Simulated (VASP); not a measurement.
Runs of VASP 6.6.1 on AlRu. The structure is that of space group Pm-3m (No. 221), or close to it. The cells are those of the table. 

| task | cell | cutoff (eV) | gap on the mesh (eV) | pressure (GPa) |
| --- | --- | --- | --- | --- |
| electric field gradients | a = 2.992, b = 2.992, c = 2.932 Å, 2 atoms | 400 | none | 0.7 |
| single point | a = 2.932, b = 2.932, c = 2.992 Å, 2 atoms | 500 | none | (a) |
| electric field gradients | a = 2.992, b = 2.992, c = 2.962 Å, 2 atoms | 400 | none | -1.6 |
| electric field gradients | a = 2.932, b = 2.932, c = 2.992 Å, 2 atoms | 400 | none | 5.4 |
| electric field gradients | a = 2.992, b = 2.992, c = 3.022 Å, 2 atoms | 400 | none | (b) |

Alike in all rows: level PBEsol; potentials or basis VASP PAW PBE potentials, release 64 (Al, Ru_pv); no spin polarisation; k mesh 12 × 12 × 12; smearing fermi-dirac 0.05 eV.

Problem. Fill in the values left out.

Solution. (a) 5.8; (b) -5.7.

Caveats: the PAW data sets were made with another functional, which shifts forces and pressure a little; the cell stands under pressure (at least some runs); the cell stands under tension (at least some runs).

A k mesh can miss the band edges, and the runs leave out spin-orbit coupling on Ru.

A gap of «none» marks levels without a gap at the run's occupations.

Cost: 5 timed runs behind this (inputs of 2 atoms) took 34 to 68 s of wall time each (median 39 s), on one MPI rank of Intel Xeon (Emerald Rapids) or Intel Xeon 8481C. For example: PBEsol single point, 39 s. Launch command: `mpirun -np 1 vasp_std > vasp.out`. The hosts were shared with other jobs, which can slow a run.
